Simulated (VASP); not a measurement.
# AlAs in VASP: further runs

AlAs is run at these levels: r2SCAN, PBEsol; tasks: single point.

Everything below comes from runs of VASP 6.6.1. Logs are shortened: lines on timing, memory, paths and dates and some standing lists are left out, and cuts for length are marked.

### Step 1. The cell of the first run

The cell holds a slab with vacuum, 12 atoms: a = 4.012 Å, b = 5.674 Å, c = 23.030 Å, α = 90.00°, β = 90.00°, γ = 90.00°.

### Step 2. Single point, r2SCAN

Contents of POSCAR:

```
AlAs
1.0
    2.8370490000     -2.8370490000      0.0000000000
    0.0000000000      0.0000000000      5.6740990000
  -16.2850110000    -16.2850110000      0.0000000000
Al As
6 6
Direct
    0.0001650000      0.0230550000      0.6354250000
    0.0002450000      0.9398030000      0.3044810000
    0.0001620000      0.0184900000      0.4583110000
    0.5003920000      0.5184720000      0.5420880000
    0.5003280000      0.4399040000      0.6959210000
    0.5002810000      0.5227960000      0.3649490000
    0.0003850000      0.2655070000      0.5457150000
    0.0003490000      0.2378750000      0.7281880000
    0.0002620000      0.2718500000      0.3707760000
    0.5001570000      0.7655290000      0.4546730000
    0.5002930000      0.7719480000      0.6296020000
    0.5002440000      0.7377330000      0.2721900000
```

Contents of INCAR.step1:

```
PREC = Accurate
ENCUT = 440
ISMEAR = -1
SIGMA = 0.05
LREAL = False
LASPH = True
NELM = 120
NBANDS = 36
GGA = PE
ALGO = Normal
EDIFF = 1E-5
LWAVE = True
LCHARG = False
GGA_COMPAT = False
NELMDL = -8
```

Contents of INCAR.step2:

```
PREC = Accurate
ENCUT = 440
EDIFF = 1E-6
ISMEAR = -1
SIGMA = 0.05
LREAL = False
LASPH = True
NELM = 120
ALGO = Normal
ISIF = 2
LWAVE = False
LCHARG = True
METAGGA = R2SCAN
LMIXTAU = True
LELF = True
LVHAR = True
NBANDS = 36
ISTART = 1
GGA_COMPAT = False
```

Contents of KPOINTS:

```
Automatic mesh
0
Gamma
  4 3 1
```

Potentials or basis: VASP PAW PBE potentials, release 64 (Al, As).

On the command line:

```sh
$ cat potpaw_PBE.64/Al/POTCAR potpaw_PBE.64/As/POTCAR > POTCAR
$ cp INCAR.step1 INCAR
$ mpirun -np 1 vasp_std > vasp.out
$ cp INCAR.step2 INCAR
$ mpirun -np 1 vasp_std > vasp.out
```

OUTCAR:

```text
PREC = Accurate
   ENCUT = 440
   EDIFF = 1E-6
   ISMEAR = -1
   LREAL = False
   LASPH = True
   NELM = 120
   ISIF = 2
   METAGGA = R2SCAN
   ISTART = 1

 ion  position               nearest neighbor table
   1  0.000  0.023  0.635-   8 2.46  11 2.46  11 2.46   7 2.48
   2  0.000  0.940  0.304-   9 2.43  12 2.43  12 2.43
   3  0.000  0.018  0.458-   7 2.45  10 2.47  10 2.47   9 2.48
   4  0.500  0.518  0.542-  10 2.45   7 2.47   7 2.47  11 2.48
   5  0.500  0.440  0.696-  11 2.43   8 2.43   8 2.43
   6  0.500  0.523  0.365-  12 2.46   9 2.46   9 2.46  10 2.48
   7  0.000  0.266  0.546-   3 2.45   4 2.47   4 2.47   1 2.48
   8  0.000  0.238  0.728-   5 2.43   5 2.43   1 2.46
   9  0.000  0.272  0.371-   2 2.43   6 2.46   6 2.46   3 2.48
  10  0.500  0.766  0.455-   4 2.45   3 2.47   3 2.47   6 2.48
  11  0.500  0.772  0.630-   5 2.43   1 2.46   1 2.46   4 2.48
  12  0.500  0.738  0.272-   2 2.43   2 2.43   6 2.46

  LATTYP: Found a simple orthorhombic cell.
 ALAT       =     4.0121931729
 B/A-ratio  =     1.4142138116
 C/A-ratio  =     5.7401232760

  Lattice vectors:

 A1 = (   2.8370490000,  -2.8370490000,   0.0000000000)
 A2 = (   0.0000000000,   0.0000000000,   5.6740990000)
 A3 = ( -16.2850110000, -16.2850110000,   0.0000000000)

Analysis of symmetry for initial positions (statically):
=====================================================================
 Subroutine PRICEL returns:
 Original cell was already a primitive cell.

 Routine SETGRP: Setting up the symmetry group for a
 simple orthorhombic supercell.

 Subroutine GETGRP returns: Found  1 space group operations
 (whereof  1 operations were pure point group operations)
 out of a pool of  8 trial point group operations.

The static configuration has the point symmetry C_1 .

Analysis of symmetry for dynamics (positions and initial velocities):
=====================================================================
 Subroutine PRICEL returns:
 Original cell was already a primitive cell.

 Routine SETGRP: Setting up the symmetry group for a
 simple orthorhombic supercell.

 Subroutine GETGRP returns: Found  1 space group operations
 (whereof  1 operations were pure point group operations)
 out of a pool of  8 trial point group operations.

The dynamic configuration has the point symmetry C_1 .

 Subroutine INISYM returns: Found  1 space group operations
 (whereof  1 operations are pure point group operations),
 and found     1 'primitive' translations

----------------------------------------------------------------------------------------

                                     Primitive cell

  volume of cell :     524.3023

  direct lattice vectors                    reciprocal lattice vectors
     2.837049000 -2.837049000  0.000000000     0.176239466 -0.176239466  0.000000000
     0.000000000  0.000000000  5.674099000     0.000000000  0.000000000  0.176239435
   -16.285011000-16.285011000  0.000000000    -0.030703080 -0.030703080  0.000000000

  length of vectors
     4.012193173  5.674099000 23.030483420     0.249240243  0.176239435  0.043420713

  position of ions in fractional coordinates (direct lattice)
     0.000165000  0.023055000  0.635425000
     0.000245000  0.939803000  0.304481000
     0.000162000  0.018490000  0.458311000
     0.500392000  0.518472000  0.542088000
     0.500328000  0.439904000  0.695921000
     0.500281000  0.522796000  0.364949000
     0.000385000  0.265507000  0.545715000
     0.000349000  0.237875000  0.728188000
     0.000262000  0.271850000  0.370776000
     0.500157000  0.765529000  0.454673000
     0.500293000  0.771948000  0.629602000
     0.500244000  0.737733000  0.272190000

  ion indices of the primitive-cell ions
   primitive index   ion index
                 1           1
                 2           2
                 3           3
                 4           4
                 5           5
                 6           6
                 7           7
                 8           8
                 9           9
                10          10
                11          11
                12          12

----------------------------------------------------------------------------------------

 KPOINTS: Automatic mesh

Automatic generation of k-mesh.
 Grid dimensions read from file:
 generate k-points for:    4    3    1

 Generating k-lattice:

  Cartesian coordinates                     Fractional coordinates (reciprocal lattice)
     0.044059866 -0.044059866  0.000000000     0.250000000  0.000000000  0.000000000
     0.000000000  0.000000000  0.058746478     0.000000000  0.333333333  0.000000000
    -0.030703080 -0.030703080  0.000000000     0.000000000  0.000000000  1.000000000

  Length of vectors
     0.062310061  0.058746478  0.043420713

  Shift w.r.t. Gamma in fractional coordinates (k-lattice)
     0.000000000  0.000000000  0.000000000

 Subroutine IBZKPT returns following result:
 ===========================================

 Found      7 irreducible k-points:

 Following reciprocal coordinates:
            Coordinates               Weight
  0.000000  0.000000  0.000000      1.000000
  0.250000  0.000000  0.000000      2.000000
  0.500000  0.000000  0.000000      1.000000
  0.000000  0.333333  0.000000      2.000000
  0.250000  0.333333  0.000000      2.000000
  0.250000 -0.333333  0.000000      2.000000
  0.500000  0.333333  0.000000      2.000000
   k-points           NKPTS =      7   k-points in BZ     NKDIM =      7   number of bands    NBANDS=     36
   number of dos      NEDOS =    301   number of ions     NIONS =     12
   total plane-waves  NPLWV = 179200
   dimension x,y,z NGX =    28 NGY =   40 NGZ =  160
   dimension x,y,z NGXF=    56 NGYF=   80 NGZF=  320
   ions per type =               6   6
   NGX,Y,Z   is equivalent  to a cutoff of  11.60, 11.72, 11.55 a.u.
   NGXF,Y,Z  is equivalent  to a cutoff of  23.20, 23.44, 23.10 a.u.
 SYSTEM =  unknown system
   PREC   = accura    normal or accurate (medium, high low for compatibility)
   ISTART =      1    job   : 0-new  1-cont  2-samecut
   ICHARG =      0    charge: 1-file 2-atom 10-const
   ISPIN  =      1    spin polarized calculation?
   LNONCOLLINEAR =      F non collinear calculations
   LSORBIT =      F    spin-orbit coupling
   LASPH  =      T    aspherical Exc in radial PAW
   ENCUT  =  440.0 eV  32.34 Ry    5.69 a.u.   6.86  9.70 39.39*2*pi/ulx,y,z
   NELM   =    120;   NELMIN=  2; NELMDL=  0     # of ELM steps
   EDIFF  = 0.1E-05   stopping-criterion for ELM
   LREAL  =      F    real-space projection
   EDIFFG = 0.1E-04   stopping-criterion for IOM
   NSW    =      0    number of steps for IOM
   IBRION =     -1    ionic relax: 0-MD 1-quasi-New 2-CG
   NFREE  =      0    steps in history (QN), initial steepest desc. (CG)
   ISIF   =      2    stress and relaxation
   ISYM   =      2    0-nonsym 1-usesym 2-fastsym
   POTIM  = 0.5000    time-step for ionic-motion
   TEBEG  =    0.0;   TEEND  =   0.0 temperature during run
   PSTRESS=    0.0 pullay stress
   NELECT =      48.0000    total number of electrons
   NUPDOWN=      -1.0000    fix difference up-down
   EMIN   =  10.00;   EMAX   =-10.00  energy-range for DOS
   EFERMI =   0.00;   METHOD = LEGACY
   ISMEAR =    -1;   SIGMA  =   0.05  broadening in eV -4-tet -1-fermi 0-gaus
   EFERMI_NEDOS =   21; number of points for ismear=-14 and -15
   IALGO  =     38    algorithm
   IMIX   =      4    mixing-type and parameters
     AMIX     =   0.40;   BMIX     =  1.00
     AMIX_MAG =   1.60;   BMIX_MAG =  1.00
  volume/ion in A,a.u.               =      43.69       294.85
  Fermi-wavevector in a.u.,A,eV,Ry     =   0.737838  1.394313  7.407089  0.544406
  Thomas-Fermi vector in A             =   1.831617
   LORBIT       =      0    0 simple, 1 ext, 2 COOP (PROOUT), +10 PAW based schemes
   METAGGA = R2SCAN    functional components
   LHFCALC =     F    Hartree Fock is set to
   AEXX    =    0.0000 exact exchange contribution
   IVDW    =     0    specifies the selected vdW correction
   LEPSILON=     F    determine dielectric tensor
   LRPA    =     F    only Hartree local field effects (RPA)
 non-spin polarized calculation
  energy-cutoff  :      440.00
  volume of cell :      524.30
 maximum number of plane-waves:     11022
 NGX is ok and might be reduce to    28
   NGX = 13   NGY = 19   NGZ = 79

 number of electron      48.0000003 magnetization

 Free energy of the ion-electron system (eV)
  ---------------------------------------------------
  ext. energy  EPLUGINS =         0.00000000
  ---------------------------------------------------
  free energy    TOTEN  =      -133.59392918 eV

  energy without entropy =     -133.59392854  energy(sigma->0) =     -133.59392886

 E-fermi :  -0.1527     XC(G=0):  -5.3977

 val. band max:       -0.7960566801   @ k =   0.0000   0.0000   0.0000
 cond. band min:       0.5225349232   @ k =   0.5000   0.0000   0.0000
 fundamental gap:      1.3185916033
 Fermi energy:        -0.1526930010

 k-point     1 :       0.0000    0.0000    0.0000
  band No.  band energies     occupation
      1     -12.9159      2.00000
      2     -12.4809      2.00000
      3     -11.7544      2.00000
      4     -11.2099      2.00000
      5     -10.9475      2.00000
      6     -10.9433      2.00000
[... 28 lines left out ...]
     35       4.0458      0.00000
     36       4.1985      0.00000

 k-point     2 :       0.2500    0.0000    0.0000
  band No.  band energies     occupation
      1     -12.5080      2.00000
      2     -12.0969      2.00000
      3     -11.4358      2.00000
      4     -11.0440      2.00000
      5     -10.8548      2.00000
      6     -10.8141      2.00000
[... 28 lines left out ...]
     35       4.4868      0.00000
     36       4.7275      0.00000
[... 154 lines left out ...]
     35       4.5547      0.00000
     36       4.8815      0.00000

 k-point     7 :       0.5000    0.3333    0.0000
  band No.  band energies     occupation
      1     -11.5198      2.00000
      2     -11.5175      2.00000
      3     -11.2264      2.00000
      4     -11.2240      2.00000
      5     -10.6667      2.00000
      6     -10.6654      2.00000
[... 28 lines left out ...]
     35       4.5831      0.00000
     36       4.5841      0.00000

------------------------ aborting loop because EDIFF is reached ----------------------------------------

  FORCE on cell =-STRESS in cart. coord.  units (eV):
  Direction    XX          YY          ZZ          XY          YZ          ZX
  --------------------------------------------------------------------------------------
  -------------------------------------------------------------------------------------
  Total       -1.0856197     -1.0896717     -1.5981764      0.9655705      0.0018705      0.0068770
  in kB       -3.3174663     -3.3298485     -4.8837508      2.9506166      0.0057160      0.0210149
  external PRESSURE =      -3.8436885 kB  Pullay stress =       0.0000000 kB

 VOLUME and BASIS-vectors are now :
 -----------------------------------------------------------------------------
  energy-cutoff  :      440.00
  volume of cell :      524.30
      direct lattice vectors                 reciprocal lattice vectors
     2.837049000 -2.837049000  0.000000000     0.176239466 -0.176239466  0.000000000
     0.000000000  0.000000000  5.674099000     0.000000000  0.000000000  0.176239435
   -16.285011000-16.285011000  0.000000000    -0.030703080 -0.030703080  0.000000000

 POSITION                                       TOTAL-FORCE (eV/Angst)
 -----------------------------------------------------------------------------------
    -10.34744    -10.34837      0.13082        -0.023554     -0.030376     -0.089978
     -4.95778     -4.95917      5.33254         0.109606      0.109695      0.020206
     -7.46314     -7.46406      0.10491        -0.011843     -0.012242      0.006380
     -7.40827    -10.24755      2.94186         0.012916      0.013784      0.010483
     -9.91363    -12.75254      2.49606        -0.106411     -0.107632      0.025899
     -4.52388     -7.36252      2.96640         0.024658      0.025732     -0.078721
     -8.88588     -8.88807      1.50651         0.026002      0.027631      0.024005
    -11.85756    -11.85954      1.34973         0.107295      0.109286      0.093648
     -6.03735     -6.03883      1.54250         0.003813      0.003357     -0.063738
     -5.98538     -8.82332      4.34369        -0.023863     -0.025657      0.018158
     -8.83372    -11.67243      4.38011        -0.008447     -0.003174     -0.062145
     -3.01340     -5.85183      4.18597        -0.110173     -0.110405      0.095803
 -----------------------------------------------------------------------------------
    total drift:                               -0.000638     -0.000278     -0.000518

  FREE ENERGIE OF THE ION-ELECTRON SYSTEM (eV)
  ---------------------------------------------------
  free  energy   TOTEN  =      -133.5939291837 eV

  energy  without entropy=     -133.5939285419  energy(sigma->0) =     -133.59392886
```

It took 11 min on 1 thread of Intel Xeon (Emerald Rapids), shared host; peak memory 0.5 GiB.

What came out:

- Free energy: -133.5939 eV
- Largest force: 0.183 eV/Å
- Band gap on the k mesh: 1.32 eV (least direct gap 1.93 eV)

Forces in eV/Å, atoms in the order of the input:
```
Al  -0.024 -0.030 -0.090
Al   0.110  0.110  0.020
Al  -0.012 -0.012  0.006
Al   0.013  0.014  0.010
Al  -0.106 -0.108  0.026
Al   0.025  0.026 -0.079
As   0.026  0.028  0.024
As   0.107  0.109  0.094
As   0.004  0.003 -0.064
As  -0.024 -0.026  0.018
As  -0.008 -0.003 -0.062
As  -0.110 -0.110  0.096
```

Caveat: there is no dipole correction, which matters where the two faces differ; the PAW data sets were made with another functional, which shifts forces and pressure a little.

### Step 3. Single point, PBEsol

Contents of INCAR:

```
SYSTEM = AlAs
PREC = Accurate ; ENCUT = 400
EDIFF = 1E-6 ; ISMEAR = -1
SIGMA = 0.05 ; LREAL = .False.
LASPH = .True. ; NELM = 120
ALGO = Normal ; ISIF = 2
LWAVE = .False. ; LCHARG = .False.
GGA = PS ; NBANDS = 36
GGA_COMPAT = .False. ; NELMDL = -8
```

Contents of KPOINTS:

```
regular mesh
0
Gamma
  6 4 1
  0 0 0
```

POSCAR is that of step 2.

Potentials or basis: VASP PAW PBE potentials, release 64 (Al, As).

On the command line:

```sh
$ cat potpaw_PBE.64/Al/POTCAR potpaw_PBE.64/As/POTCAR > POTCAR
$ mpirun -np 1 vasp_std > vasp.out
```

Wall time 5.5 min (1 thread of Intel Xeon (Emerald Rapids), shared host); peak memory 0.49 GiB.

The run converged. Its results:

```
Free energy            : -58.0772 eV
Largest force          : 0.036 eV/Å
Band gap on the k mesh : 0.93 eV (least direct gap 1.48 eV)
```

Forces on the atoms (eV/Å):
```
Al  -0.003 -0.009 -0.019
Al   0.001  0.001  0.009
Al  -0.003 -0.004 -0.004
Al   0.005  0.005  0.000
Al   0.002  0.001  0.014
Al   0.004  0.005 -0.008
As  -0.004 -0.003  0.010
As  -0.026 -0.024 -0.010
As  -0.002 -0.002  0.006
As   0.006  0.005  0.004
As  -0.003  0.003  0.008
As   0.023  0.022 -0.008
```

Levels at points of the mesh, in eV from the valence-band top:
```tsv
k point	band 22	band 23	band 24	band 25	band 26	band 27
(0.00, 0.00, 0.00)	-0.28	-0.18	0.00	1.48	1.80	2.11
(0.50, 0.00, 0.00)	-1.32	-0.69	-0.69	0.93	0.93	2.39
(0.00, 0.50, 0.00)	-0.75	-0.52	-0.52	2.01	2.01	2.49
(0.50, 0.50, 0.00)	-0.96	-0.55	-0.55	1.88	1.88	3.08
```

Caveat: there is no dipole correction, which matters where the two faces differ; the PAW data sets were made with another functional, which shifts forces and pressure a little.
